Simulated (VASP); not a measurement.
# ReS2 in VASP: single point with LDA

Aim: the single point of ReS2 with LDA.

Everything below comes from runs of VASP 6.6.1. Logs are shortened: lines on timing, memory, paths and dates and some standing lists are left out, and cuts for length are marked.

**1. The cell of the first run**

The cell holds a sheet with vacuum, 24 atoms: a = 6.303 Å, b = 6.403 Å, c = 23.000 Å, α = 90.00°, β = 90.00°, γ = 61.23°.

**2. Single point, LDA**

Input file INCAR:

```
ALGO     = Normal         # electronic algorithm
EDIFF    = 1E-6           # SCF threshold, eV
ENCUT    = 520            # plane-wave cutoff, eV
GGA_COMPAT= F            
ISIF     = 2              # what is computed and relaxed
ISMEAR   = 0              # smearing method
LASPH    = T              # aspherical terms in the spheres
LCHARG   = F              # write CHGCAR
LREAL    = F              # projectors in reciprocal space
LWAVE    = F              # write WAVECAR
NBANDS   = 94             # bands
NELM     = 120            # most SCF steps
NELMDL   = -8           
PREC     = Accurate       # precision mode
SIGMA    = 0.01           # smearing width, eV
```

Input file KPOINTS:

```
k-points
0
Gamma
  4 4 1
```

Input file POSCAR:

```
ReS2
1.0
    6.3029151087     -0.0076537296      0.0000000000
    3.0883994692      5.6090585892      0.0000000000
    0.0000000000      0.0000000000     23.0000000000
Re S
8 16
Direct
    0.1343415925      0.1876086257      0.3686896475
    0.2574470825      0.5617023089      0.3736992671
    0.7079277645      0.1601169123      0.3705009035
    0.6837592260      0.5890236238      0.3718240622
    0.1067015484      0.7421036550      0.6263006966
    0.2298070998      1.1161973977      0.6313103552
    0.6803893497      0.7147824416      0.6281760108
    0.6562209338      1.1436891191      0.6294990406
    0.8800361707      0.7782890881      0.3203288958
    0.3408844805      0.8097373947      0.3130294619
    0.0511669391      0.9394622712      0.4290767132
    0.0117650018      0.4792803313      0.4388718925
    0.5114663298      0.9710465209      0.4217793920
    0.8401339628      0.3168314901      0.2958024744
    0.5521956247      0.4318390579      0.4466444039
    0.3798823823      0.2699409542      0.3035300536
    0.8526823512      1.3327596243      0.5782206148
    0.3129815678      1.3643438554      0.5709232910
    0.0232641409      1.4940687484      0.6869706098
   -0.0157339011      1.0338654899      0.6964698836
    0.4841125175      1.5255169189      0.6796711024
    0.8119529578      0.8719667980      0.5533555646
    0.5240146850      0.9869749519      0.7041975321
    0.3523837537      0.8245256610      0.5611281305
```

Potentials or basis: VASP PAW LDA potentials, release 64 (Re, S).

Started as:

```
$ cat potpaw_LDA.64/Re/POTCAR potpaw_LDA.64/S/POTCAR > POTCAR
$ mpirun -np 1 vasp_std > vasp.out
```

OUTCAR:

```text
EDIFF = 1E-6
   ENCUT = 520
   ISIF = 2
   ISMEAR = 0
   LASPH = T
   LREAL = F
   NELM = 120
   NELMDL = -8
   PREC = Accurate

 ion  position               nearest neighbor table
   1  0.134  0.188  0.369-  12 2.30  14 2.34  11 2.35  16 2.39  13 2.43  10 2.48   4 2.77   3 2.78
                             2 2.85
   2  0.257  0.562  0.374-  16 2.30  15 2.34  10 2.36  12 2.39   9 2.43  11 2.48   3 2.77   4 2.78
                             1 2.85
   3  0.708  0.160  0.371-  15 2.33  14 2.34  11 2.36  16 2.40  13 2.42   9 2.44   4 2.68   2 2.77
                             1 2.78
   4  0.684  0.589  0.372-  14 2.33  15 2.34  10 2.36  12 2.40   9 2.42  13 2.43   3 2.68   1 2.77
                             2 2.78
   5  0.107  0.742  0.626-  20 2.30  22 2.34  19 2.36  24 2.39  21 2.43  18 2.48   8 2.77   7 2.78
                             6 2.85
   6  0.230  0.116  0.631-  24 2.30  23 2.34  18 2.35  20 2.39  17 2.43  19 2.48   7 2.77   8 2.78
                             5 2.85
   7  0.680  0.715  0.628-  23 2.33  22 2.34  19 2.36  24 2.40  21 2.42  17 2.43   8 2.68   6 2.77
                             5 2.78
   8  0.656  0.144  0.629-  22 2.33  23 2.34  18 2.36  20 2.40  17 2.42  21 2.44   7 2.68   5 2.77
                             6 2.78
   9  0.880  0.778  0.320-   4 2.42   2 2.43   3 2.44
  10  0.341  0.810  0.313-   2 2.36   4 2.36   1 2.48
  11  0.051  0.939  0.429-   1 2.35   3 2.36   2 2.48
  12  0.012  0.479  0.439-   1 2.30   2 2.39   4 2.40
  13  0.511  0.971  0.422-   3 2.42   1 2.43   4 2.43
  14  0.840  0.317  0.296-   4 2.33   1 2.34   3 2.34
[... 8 lines left out ...]
  23  0.524  0.987  0.704-   7 2.33   6 2.34   8 2.34
  24  0.352  0.825  0.561-   6 2.30   5 2.39   7 2.40

  LATTYP: Found a simple monoclinic cell.
 ALAT       =     6.3029197557
 B/A-ratio  =     3.6491024623
 C/A-ratio  =     1.0158950023
 COS(beta)  =    -0.4812643526

  Lattice vectors:

 A1 = (   6.3029151087,  -0.0076537296,   0.0000000000)
 A2 = (   0.0000000000,   0.0000000000,  23.0000000000)
 A3 = (  -3.0883994692,  -5.6090585892,   0.0000000000)

Analysis of symmetry for initial positions (statically):
=====================================================================
 Subroutine PRICEL returns:
 Original cell was already a primitive cell.

 Routine SETGRP: Setting up the symmetry group for a
 simple monoclinic supercell.

 Subroutine GETGRP returns: Found  2 space group operations
 (whereof  1 operations were pure point group operations)
 out of a pool of  4 trial point group operations.

The static configuration has the point symmetry C_1 .
 The point group associated with its full space group is S_2 .

Analysis of symmetry for dynamics (positions and initial velocities):
=====================================================================
 Subroutine PRICEL returns:
 Original cell was already a primitive cell.

 Routine SETGRP: Setting up the symmetry group for a
 simple monoclinic supercell.

 Subroutine GETGRP returns: Found  2 space group operations
 (whereof  1 operations were pure point group operations)
 out of a pool of  4 trial point group operations.

The dynamic configuration has the point symmetry C_1 .
 The point group associated with its full space group is S_2 .

 Subroutine INISYM returns: Found  2 space group operations
 (whereof  1 operations are pure point group operations),
 and found     1 'primitive' translations

----------------------------------------------------------------------------------------

                                     Primitive cell

  volume of cell :     813.6723

  direct lattice vectors                    reciprocal lattice vectors
     6.302915109 -0.007653730  0.000000000     0.158550737 -0.087299500  0.000000000
     3.088399469  5.609058589  0.000000000     0.000216347  0.178163914  0.000000000
     0.000000000  0.000000000 23.000000000     0.000000000  0.000000000  0.043478261

  length of vectors
     6.302919756  6.403104680 23.000000000     0.180995963  0.178164046  0.043478261

  position of ions in fractional coordinates (direct lattice)
     0.134341593  0.187608626  0.368689647
     0.257447083  0.561702309  0.373699267
     0.707927764  0.160116912  0.370500904
     0.683759226  0.589023624  0.371824062
     0.106701548  0.742103655  0.626300697
     0.229807100  0.116197398  0.631310355
[... 16 lines left out ...]
     0.524014685  0.986974952  0.704197532
     0.352383754  0.824525661  0.561128131

  ion indices of the primitive-cell ions
   primitive index   ion index
                 1           1
                 2           2
                 3           3
                 4           4
                 5           5
                 6           6
[... 16 lines left out ...]
                23          23
                24          24

----------------------------------------------------------------------------------------

 KPOINTS: k-points

Automatic generation of k-mesh.
 Grid dimensions read from file:
 generate k-points for:    4    4    1

 Generating k-lattice:

  Cartesian coordinates                     Fractional coordinates (reciprocal lattice)
     0.039637684 -0.021824875  0.000000000     0.250000000 -0.000000000  0.000000000
     0.000054087  0.044540979  0.000000000    -0.000000000  0.250000000  0.000000000
     0.000000000  0.000000000  0.043478261     0.000000000  0.000000000  1.000000000

  Length of vectors
     0.045248991  0.044541011  0.043478261

  Shift w.r.t. Gamma in fractional coordinates (k-lattice)
     0.000000000  0.000000000  0.000000000

 Subroutine IBZKPT returns following result:
 ===========================================

 Found     10 irreducible k-points:

 Following reciprocal coordinates:
            Coordinates               Weight
  0.000000  0.000000  0.000000      1.000000
  0.250000 -0.000000  0.000000      2.000000
  0.500000 -0.000000  0.000000      1.000000
  0.000000  0.250000  0.000000      2.000000
  0.250000  0.250000  0.000000      2.000000
  0.500000  0.250000  0.000000      2.000000
 -0.250000  0.250000  0.000000      2.000000
  0.000000  0.500000  0.000000      1.000000
  0.250000  0.500000  0.000000      2.000000
  0.500000  0.500000  0.000000      1.000000
   k-points           NKPTS =     10   k-points in BZ     NKDIM =     10   number of bands    NBANDS=     94
   number of dos      NEDOS =    301   number of ions     NIONS =     24
   total plane-waves  NPLWV = 414720
   dimension x,y,z NGX =    48 NGY =   48 NGZ =  180
   dimension x,y,z NGXF=    96 NGYF=   96 NGZF=  360
   ions per type =               8  16
   NGX,Y,Z   is equivalent  to a cutoff of  12.66, 12.46, 13.01 a.u.
   NGXF,Y,Z  is equivalent  to a cutoff of  25.32, 24.92, 26.02 a.u.
 SYSTEM =  unknown system
   PREC   = accura    normal or accurate (medium, high low for compatibility)
   ISTART =      0    job   : 0-new  1-cont  2-samecut
   ICHARG =      2    charge: 1-file 2-atom 10-const
   ISPIN  =      1    spin polarized calculation?
   LNONCOLLINEAR =      F non collinear calculations
   LSORBIT =      F    spin-orbit coupling
   LASPH  =      T    aspherical Exc in radial PAW
   ENCUT  =  520.0 eV  38.22 Ry    6.18 a.u.  11.72 11.91 42.76*2*pi/ulx,y,z
   NELM   =    120;   NELMIN=  2; NELMDL= -8     # of ELM steps
   EDIFF  = 0.1E-05   stopping-criterion for ELM
   LREAL  =      F    real-space projection
   EDIFFG = 0.1E-04   stopping-criterion for IOM
   NSW    =      0    number of steps for IOM
   IBRION =     -1    ionic relax: 0-MD 1-quasi-New 2-CG
   NFREE  =      0    steps in history (QN), initial steepest desc. (CG)
   ISIF   =      2    stress and relaxation
   ISYM   =      2    0-nonsym 1-usesym 2-fastsym
   POTIM  = 0.5000    time-step for ionic-motion
   TEBEG  =    0.0;   TEEND  =   0.0 temperature during run
   PSTRESS=    0.0 pullay stress
   NELECT =     152.0000    total number of electrons
   NUPDOWN=      -1.0000    fix difference up-down
   EMIN   =  10.00;   EMAX   =-10.00  energy-range for DOS
   EFERMI =   0.00;   METHOD = LEGACY
   ISMEAR =     0;   SIGMA  =   0.01  broadening in eV -4-tet -1-fermi 0-gaus
   EFERMI_NEDOS =   21; number of points for ismear=-14 and -15
   IALGO  =     38    algorithm
   IMIX   =      4    mixing-type and parameters
     AMIX     =   0.40;   BMIX     =  1.00
     AMIX_MAG =   1.60;   BMIX_MAG =  1.00
  volume/ion in A,a.u.               =      33.90       228.79
  Fermi-wavevector in a.u.,A,eV,Ry     =   0.935850  1.768500 11.916186  0.875815
  Thomas-Fermi vector in A             =   2.062799
   LORBIT       =      0    0 simple, 1 ext, 2 COOP (PROOUT), +10 PAW based schemes
   GGA     = CA    functional components
   LHFCALC =     F    Hartree Fock is set to
   AEXX    =    0.0000 exact exchange contribution
   IVDW    =     0    specifies the selected vdW correction
   LEPSILON=     F    determine dielectric tensor
   LRPA    =     F    only Hartree local field effects (RPA)
 non-spin polarized calculation
 Gauss-broadening in eV      SIGMA  =   0.01
  energy-cutoff  :      520.00
  volume of cell :      813.67
 maximum number of plane-waves:     21942
 NGX is ok and might be reduce to    48

 number of electron     152.0000003 magnetization

 Free energy of the ion-electron system (eV)
  ---------------------------------------------------
  ext. energy  EPLUGINS =         0.00000000
  ---------------------------------------------------
  free energy    TOTEN  =      -200.05989631 eV

  energy without entropy =     -200.05989631  energy(sigma->0) =     -200.05989631

 E-fermi :   0.2134     XC(G=0):  -6.1931

 val. band max:        0.1316087644   @ k =   0.0000   0.0000   0.0000
 cond. band min:       1.4720938772   @ k =   0.0000   0.0000   0.0000
 fundamental gap:      1.3404851128
 Fermi energy:         0.2133550289

 k-point     1 :       0.0000    0.0000    0.0000
  band No.  band energies     occupation
      1     -14.9920      2.00000
      2     -14.8694      2.00000
      3     -13.4878      2.00000
      4     -13.3628      2.00000
      5     -13.0548      2.00000
      6     -13.0102      2.00000
[... 80 lines left out ...]
     87       2.6437      0.00000
     88       2.6636      0.00000

 k-point     2 :       0.2500   -0.0000    0.0000
  band No.  band energies     occupation
      1     -14.7252      2.00000
      2     -14.6018      2.00000
      3     -13.4141      2.00000
      4     -13.2965      2.00000
      5     -13.2621      2.00000
      6     -13.1869      2.00000
[... 717 lines left out ...]
     87       2.5647      0.00000
     88       2.6703      0.00000

 k-point    10 :       0.5000    0.5000    0.0000
  band No.  band energies     occupation
      1     -14.0254      2.00000
      2     -13.9991      2.00000
      3     -13.8625      2.00000
      4     -13.8254      2.00000
      5     -13.2381      2.00000
      6     -13.2070      2.00000
[... 80 lines left out ...]
     87       2.5777      0.00000
     88       2.6048      0.00000
 [bands above 88 left out]

------------------------ aborting loop because EDIFF is reached ----------------------------------------

  FORCE on cell =-STRESS in cart. coord.  units (eV):
  Direction    XX          YY          ZZ          XY          YZ          ZX
  --------------------------------------------------------------------------------------
  -------------------------------------------------------------------------------------
  Total        2.6930905      2.7114020      2.5619395     -0.0430417     -0.0836993      0.0069107
  in kB        5.3028823      5.3389389      5.0446368     -0.0847520     -0.1648097      0.0136077
  external PRESSURE =       5.2288193 kB  Pullay stress =       0.0000000 kB

 VOLUME and BASIS-vectors are now :
 -----------------------------------------------------------------------------
  energy-cutoff  :      520.00
  volume of cell :      813.67
      direct lattice vectors                 reciprocal lattice vectors
     6.302915109 -0.007653730  0.000000000     0.158550737 -0.087299500  0.000000000
     3.088399469  5.609058589  0.000000000     0.000216347  0.178163914  0.000000000
     0.000000000  0.000000000 23.000000000     0.000000000  0.000000000  0.043478261

 POSITION                                       TOTAL-FORCE (eV/Angst)
 -----------------------------------------------------------------------------------
      1.42615      1.05128      8.47986         0.021796     -0.022439     -0.017574
      3.35743      3.14865      8.59508        -0.020792      0.019727      0.014164
      4.95651      0.89269      8.52152        -0.013684     -0.043411     -0.012062
      6.12882      3.29863      8.55195         0.013922      0.041733      0.008034
      2.96444      4.16169     14.40492         0.020792     -0.019727     -0.014164
      1.80732      0.65000     14.52014        -0.021796      0.022439      0.017574
[... 16 lines left out ...]
      6.35099      5.53199     16.19654        -0.000942     -0.000816      0.166264
      4.76751      4.62212     12.90595        -0.002085     -0.039982     -0.130858
 -----------------------------------------------------------------------------------
    total drift:                                0.000384     -0.002992      0.000196

  FREE ENERGIE OF THE ION-ELECTRON SYSTEM (eV)
  ---------------------------------------------------
  free  energy   TOTEN  =      -200.0598963112 eV

  energy  without entropy=     -200.0598963112  energy(sigma->0) =     -200.05989631
```

Run time: 68 min. Hardware: 1 thread of Oxide Virtual Turin-like, shared host; peak memory 0.86 GiB.

Results:

| Quantity | Value |
| --- | --- |
| Free energy | -200.0599 eV |
| Largest force | 0.168 eV/Å |
| Band gap on the k mesh | 1.34 eV |

Forces on the atoms (eV/Å):
```
Re   0.022 -0.022 -0.018
Re  -0.021  0.020  0.014
Re  -0.014 -0.043 -0.012
Re   0.014  0.042  0.008
Re   0.021 -0.020 -0.014
Re  -0.022  0.022  0.018
Re  -0.014 -0.042 -0.008
Re   0.014  0.043  0.012
S    0.006  0.009 -0.070
S   -0.005  0.046 -0.090
S    0.004 -0.047  0.089
S    0.002  0.040  0.131
S   -0.006 -0.009  0.068
S    0.001  0.001 -0.166
S   -0.002  0.003  0.168
S   -0.002 -0.033 -0.128
S    0.006  0.009 -0.068
S   -0.004  0.047 -0.089
S    0.005 -0.046  0.090
S    0.002  0.033  0.128
S   -0.006 -0.009  0.070
S    0.002 -0.003 -0.168
S   -0.001 -0.001  0.166
S   -0.002 -0.040 -0.131
```

Levels at points of the mesh, in eV from the valence-band top:
| k point | band 74 | band 75 | band 76 | band 77 | band 78 | band 79 |
| --- | --- | --- | --- | --- | --- | --- |
| (0.00, 0.00, 0.00) | -0.27 | -0.13 | 0.00 | 1.34 | 1.42 | 1.88 |
| (0.50, 0.00, 0.00) | -0.46 | -0.45 | -0.42 | 1.59 | 1.67 | 1.90 |
| (0.00, 0.50, 0.00) | -0.41 | -0.23 | -0.22 | 1.63 | 1.70 | 1.82 |
| (0.50, 0.50, 0.00) | -0.51 | -0.46 | -0.38 | 1.56 | 1.66 | 1.80 |

Caveat: spin-orbit coupling is left out, which moves the levels of the heavy elements.
